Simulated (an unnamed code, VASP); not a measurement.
## La4TaO in VASP and in the unnamed code

File INCAR:

```
PREC     = Accurate       # precision mode
ENCUT    = 600            # plane-wave cutoff, eV
EDIFF    = 1E-6           # SCF threshold, eV
ISMEAR   = 0              # smearing method
SIGMA    = 0.1            # smearing width, eV
LREAL    = False          # projectors in reciprocal space
LASPH    = True           # aspherical terms in the spheres
NELM     = 100            # most SCF steps
ALGO     = Normal         # electronic algorithm
ISIF     = 3              # what is computed and relaxed
LWAVE    = False          # write WAVECAR
LCHARG   = False          # write CHGCAR
GGA      = PE             # functional
IBRION   = 2              # ionic algorithm
NSW      = 90             # ionic steps
EDIFFG   = -0.04          # ionic threshold
```

File KPOINTS:

```
regular mesh
0
Gamma
  4 4 4
```

File POSCAR:

```
La4TaO
1.0
    0.0000000000      4.0695045300      4.0695045300
    4.0695045300      0.0000000000      4.0695045300
    4.0695045300      4.0695045300      0.0000000000
La Ta O
4 1 1
Direct
    0.3753429500      0.3753429500      0.8739711600
    0.8739711600      0.3753429500      0.3753429500
    0.3753429500      0.8739711600      0.3753429500
    0.3753429500      0.3753429500      0.3753429500
    0.7500000000      0.7500000000      0.7500000000
    0.0000000000      0.0000000000      0.0000000000
```

Input for the unnamed code:

```yaml
crystal:
  lattice:
    - [0.0, 4.06950453, 4.06950453]
    - [4.06950453, 0.0, 4.06950453]
    - [4.06950453, 4.06950453, 0.0]
  atoms:
    - { symbol: La, position: [0.37534295, 0.37534295, 0.87397116] }
    - { symbol: La, position: [0.87397116, 0.37534295, 0.37534295] }
    - { symbol: La, position: [0.37534295, 0.87397116, 0.37534295] }
    - { symbol: La, position: [0.37534295, 0.37534295, 0.37534295] }
    - { symbol: Ta, position: [0.75, 0.75, 0.75] }
    - { symbol: O, position: [0.0, 0.0, 0.0] }
basis:
  ecutwfc: 420
kpoints:
  mp_grid: { grid: [4, 4, 4] }
hamiltonian:
  xc: pbe
scf:
  occupations: { method: gaussian, width: 0.1 }
  lower_state_search: "off"
output:
  forces: true
  stress: true
  eigenvalues: true
relax:
  adjacent_minimum: "off"
  f_tol: 0.04
  max_steps: 70
  cell: { stress_tol: 0.4 }
```

Change from the starting cell: species swapped into the TbInCu4 type (F-43m, No. 216).

Alike in both runs: task relaxation of cell and atoms; functional PBE; k mesh 4 × 4 × 4; occupations gaussian, width 0.1 eV; no spin polarisation.

|  | VASP | unnamed code |
| --- | --- | --- |
| version | VASP 6.6.1 | unnamed code |
| potentials or method | VASP PAW PBE potentials, release 64 (La, Ta_pv, O), cutoff 600 eV | scalar-relativistic, plane waves, PAW |
| valence electrons in the cell | 61 | 63 |

The unnamed code gave:

```
gap on the k mesh at the Fermi level, each at its own relaxed structure (eV) : none
relaxed volume (Å³/atom)                                                     : 28.25
relaxed cell length with the largest relative difference (Å)                 : 6.212
```

Which values does VASP return?

gap on the k mesh at the Fermi level, each at its own relaxed structure (eV): none; relaxed volume (Å³/atom): 28.31; relaxed cell length with the largest relative difference (Å): 6.217.

A gap of «none» marks a metal or a gap that the smearing closes. VASP's potentials hold 61 valence electrons a cell and the unnamed code's 63, so a difference there can come from the potentials and not from the codes.

Neither program's run includes spin-orbit coupling. Noted on VASP's run: the volume moved by over 15 %.

Cost of the runs:

- unnamed code: 32 s of wall time on 1 thread of an Arm Neoverse V2, started by `dft run input.yaml --threads 1 --pin off --max-ram 2560MiB --backend cpu --events-out ev --progress --plain --runs-dir out`.

Each time is that of a single run on a host shared with other jobs, which can slow it. The unnamed code's time covers its whole relaxation, of 7 steps. The unnamed code was a development build.
